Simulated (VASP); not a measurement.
# TiCo3 (Pm-3m) in VASP: further runs

Runs on TiCo3. Level: PBEsol. Tasks: single point.

All numbers are computed with VASP 6.6.1; they aren't measurements. Logs are shortened: lines on timing, memory, paths and dates and some standing lists are left out, and cuts for length are marked.

### Step 1. The cell of the first run

The structure is cubic, space group Pm-3m (No. 221). Conventional cell: a = 3.528 Å, b = 3.528 Å, c = 3.528 Å, α = 90.00°, β = 90.00°, γ = 90.00°. Within 3.3 Å of Ti (site symmetry m-3m) lie 12 Co at 2.49 Å. Co (site symmetry 4/mmm) has 4 Ti at 2.49 Å and 8 Co at 2.49 Å within 3.3 Å.

### Step 2. Single point, PBEsol (10.98 Å³/atom)

Input file INCAR:

```
SYSTEM = TiCo3
ALGO = Fast
EDIFF = 1E-7
ENCUT = 520
GGA = PS
ISIF = 2
ISMEAR = 0
LASPH = .True.
LCHARG = .False.
LREAL = .False.
LWAVE = .False.
NBANDS = 28
NELM = 80
PREC = Accurate
SIGMA = 0.15
```

Input file KPOINTS:

```
k-points
0
Gamma
  12 12 12
  0 0 0
```

Input file POSCAR:

```
TiCo3
1.0
    3.5280257688      0.0000000000      0.0000000000
    0.0000000000      3.5280257688      0.0000000000
    0.0000000000      0.0000000000      3.5280257688
Ti Co
1 3
Direct
    0.0000000000      0.0000000000      0.0000000000
    0.0000000000      0.5000000000      0.5000000000
    0.5000000000      0.0000000000      0.5000000000
    0.5000000000      0.5000000000      0.0000000000
```

Potentials or basis: VASP PAW PBE potentials, release 64 (Ti_sv, Co).

Launch:

```
$ cat potpaw_PBE.64/Ti_sv/POTCAR potpaw_PBE.64/Co/POTCAR > POTCAR
$ mpirun -np 1 vasp_std > vasp.out
```

OUTCAR:

```text
SYSTEM = TiCo3
   EDIFF = 1E-7
   ENCUT = 520
   GGA = PS
   ISIF = 2
   ISMEAR = 0
   LASPH = .True.
   LREAL = .False.
   NELM = 80
   PREC = Accurate

 ion  position               nearest neighbor table
   1  0.000  0.000  0.000-   2 2.49   3 2.49   4 2.49   2 2.49   3 2.49   2 2.49   4 2.49   2 2.49
                             3 2.49   4 2.49   3 2.49   4 2.49
   2  0.000  0.500  0.500-   1 2.49   3 2.49   4 2.49   1 2.49   4 2.49   1 2.49   3 2.49   1 2.49
                             3 2.49   4 2.49   4 2.49   3 2.49
   3  0.500  0.000  0.500-   1 2.49   2 2.49   4 2.49   1 2.49   4 2.49   2 2.49   4 2.49   4 2.49
                             1 2.49   2 2.49   1 2.49   2 2.49
   4  0.500  0.500  0.000-   1 2.49   2 2.49   3 2.49   2 2.49   3 2.49   1 2.49   3 2.49   3 2.49
                             1 2.49   2 2.49   2 2.49   1 2.49

  LATTYP: Found a simple cubic cell.
 ALAT       =     3.5280257688

  Lattice vectors:

 A1 = (   3.5280257688,   0.0000000000,   0.0000000000)
 A2 = (   0.0000000000,   3.5280257688,   0.0000000000)
 A3 = (   0.0000000000,   0.0000000000,   3.5280257688)

Analysis of symmetry for initial positions (statically):
=====================================================================
 Subroutine PRICEL returns:
 Original cell was already a primitive cell.

 Routine SETGRP: Setting up the symmetry group for a
 simple cubic supercell.

 Subroutine GETGRP returns: Found 48 space group operations
 (whereof 48 operations were pure point group operations)
 out of a pool of 48 trial point group operations.

The static configuration has the point symmetry O_h .

Analysis of symmetry for dynamics (positions and initial velocities):
=====================================================================
 Subroutine PRICEL returns:
 Original cell was already a primitive cell.

 Routine SETGRP: Setting up the symmetry group for a
 simple cubic supercell.

 Subroutine GETGRP returns: Found 48 space group operations
 (whereof 48 operations were pure point group operations)
 out of a pool of 48 trial point group operations.

The dynamic configuration has the point symmetry O_h .

 Subroutine INISYM returns: Found 48 space group operations
 (whereof 48 operations are pure point group operations),
 and found     1 'primitive' translations

----------------------------------------------------------------------------------------

                                     Primitive cell

  volume of cell :      43.9132

  direct lattice vectors                    reciprocal lattice vectors
     3.528025769  0.000000000  0.000000000     0.283444642  0.000000000  0.000000000
     0.000000000  3.528025769  0.000000000     0.000000000  0.283444642  0.000000000
     0.000000000  0.000000000  3.528025769     0.000000000  0.000000000  0.283444642

  length of vectors
     3.528025769  3.528025769  3.528025769     0.283444642  0.283444642  0.283444642

  position of ions in fractional coordinates (direct lattice)
     0.000000000  0.000000000  0.000000000
     0.000000000  0.500000000  0.500000000
     0.500000000  0.000000000  0.500000000
     0.500000000  0.500000000  0.000000000

  ion indices of the primitive-cell ions
   primitive index   ion index
                 1           1
                 2           2
                 3           3
                 4           4

----------------------------------------------------------------------------------------

 KPOINTS: k-points

Automatic generation of k-mesh.
 Grid dimensions read from file:
 generate k-points for:   12   12   12

 Generating k-lattice:

  Cartesian coordinates                     Fractional coordinates (reciprocal lattice)
     0.023620387  0.000000000  0.000000000     0.083333333  0.000000000  0.000000000
     0.000000000  0.023620387  0.000000000     0.000000000  0.083333333  0.000000000
     0.000000000  0.000000000  0.023620387     0.000000000  0.000000000  0.083333333

  Length of vectors
     0.023620387  0.023620387  0.023620387

  Shift w.r.t. Gamma in fractional coordinates (k-lattice)
     0.000000000  0.000000000  0.000000000

 Subroutine IBZKPT returns following result:
 ===========================================

 Found     84 irreducible k-points:

 Following reciprocal coordinates:
            Coordinates               Weight
  0.000000  0.000000  0.000000      1.000000
  0.083333  0.000000  0.000000      6.000000
  0.166667  0.000000  0.000000      6.000000
  0.250000  0.000000  0.000000      6.000000
  0.333333  0.000000  0.000000      6.000000
  0.416667  0.000000  0.000000      6.000000
[... 16 lines left out ...]
  0.333333  0.333333  0.000000     12.000000
  0.416667  0.333333  0.000000     24.000000
 [... further k-points ...]
   k-points           NKPTS =     84   k-points in BZ     NKDIM =     84   number of bands    NBANDS=     28
   number of dos      NEDOS =    301   number of ions     NIONS =      4
   total plane-waves  NPLWV =  21952
   dimension x,y,z NGX =    28 NGY =   28 NGZ =   28
   dimension x,y,z NGXF=    56 NGYF=   56 NGZF=   56
   ions per type =               1   3
   NGX,Y,Z   is equivalent  to a cutoff of  13.19, 13.19, 13.19 a.u.
   NGXF,Y,Z  is equivalent  to a cutoff of  26.39, 26.39, 26.39 a.u.
 SYSTEM =  TiCo3
   PREC   = accura    normal or accurate (medium, high low for compatibility)
   ISTART =      0    job   : 0-new  1-cont  2-samecut
   ICHARG =      2    charge: 1-file 2-atom 10-const
   ISPIN  =      1    spin polarized calculation?
   LNONCOLLINEAR =      F non collinear calculations
   LSORBIT =      F    spin-orbit coupling
   LASPH  =      T    aspherical Exc in radial PAW
   ENCUT  =  520.0 eV  38.22 Ry    6.18 a.u.   6.56  6.56  6.56*2*pi/ulx,y,z
   NELM   =     80;   NELMIN=  2; NELMDL= -5     # of ELM steps
   EDIFF  = 0.1E-06   stopping-criterion for ELM
   LREAL  =      F    real-space projection
   EDIFFG = 0.1E-05   stopping-criterion for IOM
   NSW    =      0    number of steps for IOM
   IBRION =     -1    ionic relax: 0-MD 1-quasi-New 2-CG
   NFREE  =      0    steps in history (QN), initial steepest desc. (CG)
   ISIF   =      2    stress and relaxation
   ISYM   =      2    0-nonsym 1-usesym 2-fastsym
   POTIM  = 0.5000    time-step for ionic-motion
   TEBEG  =    0.0;   TEEND  =   0.0 temperature during run
   PSTRESS=    0.0 pullay stress
   NELECT =      39.0000    total number of electrons
   NUPDOWN=      -1.0000    fix difference up-down
   EMIN   =  10.00;   EMAX   =-10.00  energy-range for DOS
   EFERMI =   0.00;   METHOD = LEGACY
   ISMEAR =     0;   SIGMA  =   0.15  broadening in eV -4-tet -1-fermi 0-gaus
   EFERMI_NEDOS =   21; number of points for ismear=-14 and -15
   IALGO  =     68    algorithm
   IMIX   =      4    mixing-type and parameters
     AMIX     =   0.40;   BMIX     =  1.00
     AMIX_MAG =   1.60;   BMIX_MAG =  1.00
  volume/ion in A,a.u.               =      10.98        74.09
  Fermi-wavevector in a.u.,A,eV,Ry     =   1.573613  2.973697 33.691536  2.476258
  Thomas-Fermi vector in A             =   2.674871
   LORBIT       =      0    0 simple, 1 ext, 2 COOP (PROOUT), +10 PAW based schemes
   GGA     = PS    functional components
   LHFCALC =     F    Hartree Fock is set to
   AEXX    =    0.0000 exact exchange contribution
   IVDW    =     0    specifies the selected vdW correction
   LEPSILON=     F    determine dielectric tensor
   LRPA    =     F    only Hartree local field effects (RPA)
 non-spin polarized calculation
 RMM-DIIS sequential band-by-band and
 Gauss-broadening in eV      SIGMA  =   0.15
  energy-cutoff  :      520.00
  volume of cell :       43.91
 maximum number of plane-waves:      1213
 NGX is ok and might be reduce to    28

 number of electron      38.9999987 magnetization

 Free energy of the ion-electron system (eV)
  ---------------------------------------------------
  ext. energy  EPLUGINS =         0.00000000
  ---------------------------------------------------
  free energy    TOTEN  =       -32.74079853 eV

  energy without entropy =      -32.67727248  energy(sigma->0) =      -32.70903550

 E-fermi :  10.6630     XC(G=0): -13.6717

 val. band max:       10.6557345979   @ k =   0.3333   0.3333   0.0833
 cond. band min:      10.6940117524   @ k =   0.2500   0.2500   0.1667
 fundamental gap:      0.0382771546
 Fermi energy:        10.6629987478

 k-point     1 :       0.0000    0.0000    0.0000
  band No.  band energies     occupation
      1     -45.4383      2.00000
      2     -21.8035      2.00000
      3     -21.8035      2.00000
      4     -21.8035      2.00000
      5       2.4822      2.00000
      6       6.1640      2.00000
[... 20 lines left out ...]
     27      14.3355      0.00000
     28      14.3355      0.00000

 k-point     2 :       0.0833    0.0000    0.0000
  band No.  band energies     occupation
      1     -45.4380      2.00000
      2     -21.8088      2.00000
      3     -21.8038      2.00000
      4     -21.8038      2.00000
      5       2.5795      2.00000
      6       6.2067      2.00000
[... 20 lines left out ...]
     27      15.0055      0.00000
     28      15.0055      0.00000

 k-point     3 :       0.1667    0.0000    0.0000
  band No.  band energies     occupation
      1     -45.4369      2.00000
      2     -21.8232      2.00000
      3     -21.8044      2.00000
      4     -21.8044      2.00000
      5       2.8668      2.00000
      6       6.3101      2.00000
[... 20 lines left out ...]
     27      15.9165      0.00000
     28      15.9165      0.00000

 k-point     4 :       0.2500    0.0000    0.0000
  band No.  band energies     occupation
      1     -45.4354      2.00000
      2     -21.8428      2.00000
      3     -21.8053      2.00000
      4     -21.8053      2.00000
      5       3.3294      2.00000
      6       6.3954      2.00000
[... 20 lines left out ...]
     27      16.9383      0.00000
     28      16.9383      0.00000

 k-point     5 :       0.3333    0.0000    0.0000
  band No.  band energies     occupation
      1     -45.4339      2.00000
      2     -21.8624      2.00000
      3     -21.8063      2.00000
      4     -21.8063      2.00000
      5       3.9397      2.00000
      6       6.3373      2.00000
[... 20 lines left out ...]
     27      18.0379      0.00000
     28      18.0379      0.00000

 k-point     6 :       0.4167    0.0000    0.0000
  band No.  band energies     occupation
      1     -45.4329      2.00000
      2     -21.8767      2.00000
      3     -21.8069      2.00000
      4     -21.8069      2.00000
      5       4.6462      2.00000
      6       6.0146      2.00000
[... 463 lines left out ...]
      5       5.3009      2.00000
      6       6.6156      2.00000
[... 20 lines left out ...]
     27      16.5109      0.00000
     28      18.0248      0.00000

 k-point    22 :       0.5000    0.2500    0.0000
  band No.  band energies     occupation
      1     -45.4306      2.00000
      2     -21.8745      2.00000
      3     -21.8373      2.00000
      4     -21.8086      2.00000
      5       5.7995      2.00000
      6       6.2207      2.00000
[... 20 lines left out ...]
     27      17.1551      0.00000
     28      17.2788      0.00000

 k-point    23 :       0.3333    0.3333    0.0000
  band No.  band energies     occupation
      1     -45.4307      2.00000
      2     -21.8581      2.00000
      3     -21.8515      2.00000
      4     -21.8085      2.00000
      5       5.1737      2.00000
      6       7.2580      2.00000
[... 20 lines left out ...]
     27      15.6208      0.00000
     28      17.8910      0.00000

 k-point    24 :       0.4167    0.3333    0.0000
  band No.  band energies     occupation
      1     -45.4300      2.00000
      2     -21.8668      2.00000
      3     -21.8526      2.00000
      4     -21.8091      2.00000
      5       5.7536      2.00000
      6       6.9928      2.00000
[... 20 lines left out ...]
     27      15.8430      0.00000
     28      17.0213      0.00000

 [... further k-points ...]
[... 5 lines left out ...]
  --------------------------------------------------------------------------------------
  -------------------------------------------------------------------------------------
  Total       -0.2386496     -0.2386496     -0.2386496      0.0000000     -0.0000000      0.0000000
  in kB       -8.7071504     -8.7071504     -8.7071504      0.0000000     -0.0000000      0.0000000
  external PRESSURE =      -8.7071504 kB  Pullay stress =       0.0000000 kB

 VOLUME and BASIS-vectors are now :
 -----------------------------------------------------------------------------
  energy-cutoff  :      520.00
  volume of cell :       43.91
      direct lattice vectors                 reciprocal lattice vectors
     3.528025769  0.000000000  0.000000000     0.283444642  0.000000000  0.000000000
     0.000000000  3.528025769  0.000000000     0.000000000  0.283444642  0.000000000
     0.000000000  0.000000000  3.528025769     0.000000000  0.000000000  0.283444642

 POSITION                                       TOTAL-FORCE (eV/Angst)
 -----------------------------------------------------------------------------------
      0.00000      0.00000      0.00000         0.000000      0.000000      0.000000
      0.00000      1.76401      1.76401         0.000000      0.000000      0.000000
      1.76401      0.00000      1.76401         0.000000      0.000000      0.000000
      1.76401      1.76401      0.00000         0.000000      0.000000      0.000000
 -----------------------------------------------------------------------------------
    total drift:                                0.000000      0.000000      0.000000

  FREE ENERGIE OF THE ION-ELECTRON SYSTEM (eV)
  ---------------------------------------------------
  free  energy   TOTEN  =       -32.7407985272 eV

  energy  without entropy=      -32.6772724762  energy(sigma->0) =      -32.70903550
```

It took 4.1 min on 1 thread of Intel Xeon Platinum 8259CL at 2.50GHz (Skylake/Cascade Lake), shared host; peak memory 0.22 GiB.

Results:

| Quantity | Value |
| --- | --- |
| Free energy | -32.7408 eV |
| Pressure | -0.9 GPa |
| Band gap on the k mesh | zero (an odd number of electrons rules out a gap without spin polarisation) |

Levels at points of the mesh, in eV from the Fermi level:
```csv
k point,band 16,band 17,band 18,band 19,band 20,band 21,band 22,band 23,band 24,band 25
"(0.00, 0.00, 0.00)",-0.05,0.49,0.74,0.74,0.74,2.67,2.67,3.46,3.46,3.47
"(0.50, 0.00, 0.00)",-0.74,-0.59,-0.59,-0.51,0.11,0.74,1.26,1.26,2.03,2.57
"(0.50, 0.50, 0.00)",-1.31,-0.92,-0.82,-0.82,-0.38,-0.36,1.79,1.79,2.29,2.29
"(0.50, 0.50, 0.50)",-0.98,-0.05,0.52,0.52,0.52,0.89,0.89,0.90,2.30,2.30
```

Caveat: the PAW data sets were made with another functional, which shifts forces and pressure a little; the run has no spin polarisation.

(Part 1 of 2 ends here.)

The gap in the log of VASP goes by the Fermi energy; the results here count the filled bands.